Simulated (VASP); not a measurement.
Here is a VASP 6.6.1 calculation.

The input INCAR:

```
SYSTEM = WSe2
  PREC = Accurate
  ENCUT = 400
  EDIFF = 1E-6
  ISMEAR = 0
  SIGMA = 0.03
  LREAL = .FALSE.
  LASPH = .TRUE.
  NELM = 120
  ALGO = Normal
  ISIF = 2
  LWAVE = .FALSE.
  LCHARG = .FALSE.
  LDIPOL = .TRUE.
  IDIPOL = 3
  DIPOL = 0.5 0.5 0.284
  GGA = PS
  IVDW = 13
  NBANDS = 20
  GGA_COMPAT = .FALSE.
  NELMDL = -8
```

KPOINTS

```
regular mesh
0
G
  12 12 1
  0 0 0
```

File POSCAR:

```
WSe2
1.0
    3.2499140033      0.0000000000      0.0000000000
   -1.6249570017      2.8145080870      0.0000000000
    0.0000000000      0.0000000000     30.5199999966
Se W
2 1
Direct
    0.6666666667      0.3333333333      0.2294236789
    0.6666666667      0.3333333333      0.3393836606
    0.3333333333      0.6666666667      0.2844036698
```

Potentials or basis: VASP PAW PBE potentials, release 64 (Se, W_sv).

Command:

```console
$ cat potpaw_PBE.64/Se/POTCAR potpaw_PBE.64/W_sv/POTCAR > POTCAR
$ mpirun -np 1 vasp_std > vasp.out
```

Question: What does it give for the dispersion energy per atom?

Answer: -0.194 eV.

Question: What does it give for the band gap on the k mesh?

Answer: 1.66 eV (least direct gap 1.77 eV).

Question: Predict the largest force.

Answer: 0.062 eV/Å.

Forces in eV/Å, atoms in the order of the input:
```
Se   0.000  0.000 -0.062
Se   0.000  0.000  0.062
W    0.000  0.000  0.000
```

Caveat: the PAW data sets were made with another functional, which shifts forces and pressure a little; spin-orbit coupling is left out, which moves the levels of the heavy elements.

Time and hardware: the PBEsol+D4 single point behind this (3 atoms in its input) took 2.5 min on one MPI rank of Intel Xeon 8481C. The host was shared, so the time is rough.
